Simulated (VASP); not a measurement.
# NiO (Fm-3m) in VASP: notebook

The runs below take NiO through single point, with PBE.

All numbers are computed with VASP 6.6.1; they aren't measurements. Logs are shortened: lines on timing, memory, paths and dates and some standing lists are left out, and cuts for length are marked.

**What was measured.**

From “Local correlations, non-local screening, multiplets, and band formation in NiO”, 2012, arxiv:1210.6675, for a bulk crystal of NiO: band gap 4.3 eV.

The results are compared with them further down.

### Step 1. The cell of the first run

The structure is cubic, space group Fm-3m (No. 225). The conventional cell has a = 4.160 Å, b = 4.160 Å, c = 4.160 Å, α = 90.00°, β = 90.00°, γ = 90.00°. Within 2.8 Å of Ni (site symmetry m-3m) lie 6 O at 2.08 Å. O (site symmetry m-3m) has 6 Ni at 2.08 Å within 2.8 Å.

### Step 2. Single point, PBE

Contents of INCAR:

```
ALGO = Normal
EDIFF = 1E-6
ENCUT = 600
GGA = PE
GGA_COMPAT = False
ISIF = 2
ISMEAR = 0
LASPH = True
LCHARG = False
LREAL = False
LWAVE = False
NBANDS = 15
NELM = 120
PREC = Accurate
SIGMA = 0.1
```

Contents of KPOINTS:

```
k-points
0
Gamma
  18 18 18
```

Contents of POSCAR:

```
NiO
1.0
    0.0000000000      2.0798326122      2.0798326122
    2.0798326122      0.0000000000      2.0798326122
    2.0798326122      2.0798326122      0.0000000000
Ni O
1 1
Direct
    0.0000000000      0.0000000000      0.0000000000
    0.5000000000      0.5000000000      0.5000000000
```

Potentials or basis: VASP PAW PBE potentials, release 64 (Ni, O).

The run is started by

```
> cat potpaw_PBE.64/Ni/POTCAR potpaw_PBE.64/O/POTCAR > POTCAR
> mpirun -np 1 vasp_std > vasp.out
```

OUTCAR:

```text
EDIFF = 1E-6
   ENCUT = 600
   GGA = PE
   ISIF = 2
   ISMEAR = 0
   LASPH = True
   LREAL = False
   NELM = 120
   PREC = Accurate

 ion  position               nearest neighbor table
   1  0.000  0.000  0.000-   2 2.08   2 2.08   2 2.08   2 2.08   2 2.08   2 2.08
   2  0.500  0.500  0.500-   1 2.08   1 2.08   1 2.08   1 2.08   1 2.08   1 2.08

  LATTYP: Found a face centered cubic cell.
 ALAT       =     4.1596652244

  Lattice vectors:

 A1 = (   0.0000000000,   2.0798326122,   2.0798326122)
 A2 = (   2.0798326122,   0.0000000000,   2.0798326122)
 A3 = (   2.0798326122,   2.0798326122,   0.0000000000)

Analysis of symmetry for initial positions (statically):
=====================================================================
 Subroutine PRICEL returns:
 Original cell was already a primitive cell.

 Routine SETGRP: Setting up the symmetry group for a
 face centered cubic supercell.

 Subroutine GETGRP returns: Found 48 space group operations
 (whereof 48 operations were pure point group operations)
 out of a pool of 48 trial point group operations.

The static configuration has the point symmetry O_h .

Analysis of symmetry for dynamics (positions and initial velocities):
=====================================================================
 Subroutine PRICEL returns:
 Original cell was already a primitive cell.

 Routine SETGRP: Setting up the symmetry group for a
 face centered cubic supercell.

 Subroutine GETGRP returns: Found 48 space group operations
 (whereof 48 operations were pure point group operations)
 out of a pool of 48 trial point group operations.

The dynamic configuration has the point symmetry O_h .

 Subroutine INISYM returns: Found 48 space group operations
 (whereof 48 operations are pure point group operations),
 and found     1 'primitive' translations

----------------------------------------------------------------------------------------

                                     Primitive cell

  volume of cell :      17.9935

  direct lattice vectors                    reciprocal lattice vectors
     0.000000000  2.079832612  2.079832612    -0.240403962  0.240403962  0.240403962
     2.079832612  0.000000000  2.079832612     0.240403962 -0.240403962  0.240403962
     2.079832612  2.079832612  0.000000000     0.240403962  0.240403962 -0.240403962

  length of vectors
     2.941327488  2.941327488  2.941327488     0.416391876  0.416391876  0.416391876

  position of ions in fractional coordinates (direct lattice)
     0.000000000  0.000000000  0.000000000
     0.500000000  0.500000000  0.500000000

  ion indices of the primitive-cell ions
   primitive index   ion index
                 1           1
                 2           2

----------------------------------------------------------------------------------------

 KPOINTS: k-points

Automatic generation of k-mesh.
 Grid dimensions read from file:
 generate k-points for:   18   18   18

 Generating k-lattice:

  Cartesian coordinates                     Fractional coordinates (reciprocal lattice)
    -0.013355776  0.013355776  0.013355776     0.055555556  0.000000000  0.000000000
     0.013355776 -0.013355776  0.013355776     0.000000000  0.055555556  0.000000000
     0.013355776  0.013355776 -0.013355776     0.000000000  0.000000000  0.055555556

  Length of vectors
     0.023132882  0.023132882  0.023132882

  Shift w.r.t. Gamma in fractional coordinates (k-lattice)
     0.000000000  0.000000000  0.000000000

 Subroutine IBZKPT returns following result:
 ===========================================

 Found    195 irreducible k-points:

 Following reciprocal coordinates:
            Coordinates               Weight
  0.000000  0.000000  0.000000      1.000000
  0.055556  0.000000  0.000000      8.000000
  0.111111  0.000000  0.000000      8.000000
  0.166667  0.000000  0.000000      8.000000
  0.222222  0.000000  0.000000      8.000000
  0.277778  0.000000  0.000000      8.000000
[... 16 lines left out ...]
 -0.277778  0.055556  0.000000     24.000000
 -0.222222  0.055556  0.000000     24.000000
 [... further k-points ...]
   k-points           NKPTS =    195   k-points in BZ     NKDIM =    195   number of bands    NBANDS=     15
   number of dos      NEDOS =    301   number of ions     NIONS =      2
   total plane-waves  NPLWV =  13824
   dimension x,y,z NGX =    24 NGY =   24 NGZ =   24
   dimension x,y,z NGXF=    48 NGYF=   48 NGZF=   48
   ions per type =               1   1
   NGX,Y,Z   is equivalent  to a cutoff of  13.56, 13.56, 13.56 a.u.
   NGXF,Y,Z  is equivalent  to a cutoff of  27.13, 27.13, 27.13 a.u.
 SYSTEM =  unknown system
   PREC   = accura    normal or accurate (medium, high low for compatibility)
   ISTART =      0    job   : 0-new  1-cont  2-samecut
   ICHARG =      2    charge: 1-file 2-atom 10-const
   ISPIN  =      1    spin polarized calculation?
   LNONCOLLINEAR =      F non collinear calculations
   LSORBIT =      F    spin-orbit coupling
   LASPH  =      T    aspherical Exc in radial PAW
   ENCUT  =  600.0 eV  44.10 Ry    6.64 a.u.   5.87  5.87  5.87*2*pi/ulx,y,z
   NELM   =    120;   NELMIN=  2; NELMDL= -5     # of ELM steps
   EDIFF  = 0.1E-05   stopping-criterion for ELM
   LREAL  =      F    real-space projection
   EDIFFG = 0.1E-04   stopping-criterion for IOM
   NSW    =      0    number of steps for IOM
   IBRION =     -1    ionic relax: 0-MD 1-quasi-New 2-CG
   NFREE  =      0    steps in history (QN), initial steepest desc. (CG)
   ISIF   =      2    stress and relaxation
   ISYM   =      2    0-nonsym 1-usesym 2-fastsym
   POTIM  = 0.5000    time-step for ionic-motion
   TEBEG  =    0.0;   TEEND  =   0.0 temperature during run
   PSTRESS=    0.0 pullay stress
   NELECT =      16.0000    total number of electrons
   NUPDOWN=      -1.0000    fix difference up-down
   EMIN   =  10.00;   EMAX   =-10.00  energy-range for DOS
   EFERMI =   0.00;   METHOD = LEGACY
   ISMEAR =     0;   SIGMA  =   0.10  broadening in eV -4-tet -1-fermi 0-gaus
   EFERMI_NEDOS =   21; number of points for ismear=-14 and -15
   IALGO  =     38    algorithm
   IMIX   =      4    mixing-type and parameters
     AMIX     =   0.40;   BMIX     =  1.00
     AMIX_MAG =   1.60;   BMIX_MAG =  1.00
  volume/ion in A,a.u.               =       9.00        60.71
  Fermi-wavevector in a.u.,A,eV,Ry     =   1.574260  2.974920 33.719242  2.478294
  Thomas-Fermi vector in A             =   2.675421
   LORBIT       =      0    0 simple, 1 ext, 2 COOP (PROOUT), +10 PAW based schemes
   GGA     = PE    functional components
   LHFCALC =     F    Hartree Fock is set to
   AEXX    =    0.0000 exact exchange contribution
   IVDW    =     0    specifies the selected vdW correction
   LEPSILON=     F    determine dielectric tensor
   LRPA    =     F    only Hartree local field effects (RPA)
 non-spin polarized calculation
 Gauss-broadening in eV      SIGMA  =   0.10
  energy-cutoff  :      600.00
  volume of cell :       17.99
 maximum number of plane-waves:       620
   NGX = 11   NGY = 11   NGZ = 11

 number of electron      15.9999996 magnetization

 Free energy of the ion-electron system (eV)
  ---------------------------------------------------
  ext. energy  EPLUGINS =         0.00000000
  ---------------------------------------------------
  free energy    TOTEN  =       -11.38440087 eV

  energy without entropy =      -11.37350893  energy(sigma->0) =      -11.37895490

 E-fermi :   8.0422     XC(G=0): -12.7571

 val. band max:        8.0419503758   @ k =   0.2778   0.1667   0.0000
 cond. band min:       8.0450883472   @ k =  -0.3889   0.2222   0.0000
 fundamental gap:      0.0031379714
 Fermi energy:         8.0422062793

 k-point     1 :       0.0000    0.0000    0.0000
  band No.  band energies     occupation
      1     -12.5149      2.00000
      2       4.8895      2.00000
      3       4.8895      2.00000
      4       4.8895      2.00000
      5       6.1513      2.00000
      6       6.1513      2.00000
      7       6.1513      2.00000
      8       6.4838      2.00000
      9       6.4838      2.00000
     10       9.7544      0.00000
     11      25.9373      0.00000
     12      27.2465      0.00000
     13      27.2465      0.00000
     14      27.2465      0.00000
     15      30.8538      0.00000

 k-point     2 :       0.0556    0.0000    0.0000
  band No.  band energies     occupation
      1     -12.4794      2.00000
      2       4.5901      2.00000
      3       4.7145      2.00000
      4       4.7145      2.00000
      5       6.1895      2.00000
      6       6.1895      2.00000
      7       6.2408      2.00000
      8       6.6580      2.00000
      9       6.6580      2.00000
     10       9.9791      0.00000
     11      25.0813      0.00000
     12      27.1485      0.00000
     13      27.1485      0.00000
     14      27.7527      0.00000
     15      30.5126      0.00000

 k-point     3 :       0.1111    0.0000    0.0000
  band No.  band energies     occupation
      1     -12.3755      2.00000
      2       3.9105      2.00000
      3       4.3409      2.00000
      4       4.3409      2.00000
      5       6.2671      2.00000
      6       6.2671      2.00000
      7       6.3889      2.00000
      8       7.0627      2.00000
      9       7.0627      2.00000
     10      10.5537      0.00000
     11      23.7039      0.00000
     12      26.7690      0.00000
     13      26.7690      0.00000
     14      28.2138      0.00000
     15      30.0565      0.00000

 k-point     4 :       0.1667    0.0000    0.0000
  band No.  band energies     occupation
      1     -12.2112      2.00000
      2       3.0903      2.00000
      3       3.9275      2.00000
      4       3.9275      2.00000
      5       6.3740      2.00000
      6       6.3740      2.00000
      7       6.5329      2.00000
      8       7.5387      2.00000
      9       7.5388      2.00000
     10      11.2985      0.00000
     11      22.3099      0.00000
     12      26.0447      0.00000
     13      26.0447      0.00000
     14      28.4694      0.00000
     15      30.0077      0.00000
[... 307 lines left out ...]
 k-point    22 :      -0.3333    0.0556    0.0000
  band No.  band energies     occupation
      1     -11.4383      2.00000
      2       0.5932      2.00000
      3       2.7904      2.00000
      4       2.8704      2.00000
      5       6.7694      2.00000
      6       6.8411      2.00000
      7       7.1264      2.00000
      8       8.6396      0.00000
      9       9.1003      0.00000
     10      13.5800      0.00000
     11      18.8715      0.00000
     12      22.7918      0.00000
     13      23.3104      0.00000
     14      29.7055      0.00000
     15      31.2482      0.00000

 k-point    23 :      -0.2778    0.0556    0.0000
  band No.  band energies     occupation
      1     -11.6641      2.00000
      2       1.2068      2.00000
      3       3.0181      2.00000
      4       3.1479      2.00000
      5       6.6314      2.00000
      6       6.7166      2.00000
      7       6.9736      2.00000
      8       8.2631      0.00178
      9       8.8075      0.00000
     10      13.1083      0.00000
     11      19.6232      0.00000
     12      23.3918      0.00000
     13      24.0789      0.00000
     14      29.4760      0.00000
     15      30.2860      0.00000

 k-point    24 :      -0.2222    0.0556    0.0000
  band No.  band energies     occupation
      1     -11.9003      2.00000
      2       1.9289      2.00000
      3       3.3121      2.00000
      4       3.4942      2.00000
      5       6.4891      2.00000
      6       6.5891      2.00000
      7       6.8132      2.00000
      8       7.8358      1.99649
      9       8.4256      0.00000
     10      12.4582      0.00000
     11      20.6420      0.00000
     12      24.0909      0.00000
     13      25.0353      0.00000
     14      29.2860      0.00000
     15      29.4736      0.00000

 [... further k-points ...]
[... 5 lines left out ...]
  --------------------------------------------------------------------------------------
  -------------------------------------------------------------------------------------
  Total       -0.0035137     -0.0035137     -0.0035137      0.0000000      0.0000000     -0.0000000
  in kB       -0.3128681     -0.3128681     -0.3128681      0.0000000      0.0000000     -0.0000000
  external PRESSURE =      -0.3128681 kB  Pullay stress =       0.0000000 kB

 VOLUME and BASIS-vectors are now :
 -----------------------------------------------------------------------------
  energy-cutoff  :      600.00
  volume of cell :       17.99
      direct lattice vectors                 reciprocal lattice vectors
     0.000000000  2.079832612  2.079832612    -0.240403962  0.240403962  0.240403962
     2.079832612  0.000000000  2.079832612     0.240403962 -0.240403962  0.240403962
     2.079832612  2.079832612  0.000000000     0.240403962  0.240403962 -0.240403962

 POSITION                                       TOTAL-FORCE (eV/Angst)
 -----------------------------------------------------------------------------------
      0.00000      0.00000      0.00000         0.000000     -0.000000      0.000000
      2.07983      2.07983      2.07983        -0.000000      0.000000     -0.000000
 -----------------------------------------------------------------------------------
    total drift:                                0.000000     -0.000000     -0.000000

  FREE ENERGIE OF THE ION-ELECTRON SYSTEM (eV)
  ---------------------------------------------------
  free  energy   TOTEN  =       -11.3844008743 eV

  energy  without entropy=      -11.3735089268  energy(sigma->0) =      -11.37895490
```

It took 41 s on 1 thread of Intel Xeon (Emerald Rapids), shared host; peak memory 0.19 GiB.

What came out:

```yaml
Free_energy: -11.3844 eV
Pressure: 0.0 GPa
Band_gap_on_the_k_mesh: zero (bands 8 and 9 overlap by 2.87 eV)
```

Levels at points of the mesh, in eV from the Fermi level:
```
           k point  band 5  band 6  band 7  band 8  band 9  band 10  band 11  band 12
(0.00, 0.00, 0.00)   -1.89   -1.89   -1.89   -1.56   -1.56     1.71    17.90    19.20
(0.50, 0.00, 0.00)   -1.05   -1.05   -0.67    1.31    1.31     5.70    10.19    14.29
(0.50, 0.50, 0.00)   -2.88   -1.16   -0.78   -0.78   -0.62     6.52    10.64    12.53
```

Caveat: the run has no spin polarisation; semilocal functionals often make such compounds metallic where correlation or magnetic order opens a gap, which also shifts bond lengths.

(Part 1 of 2 ends here.)
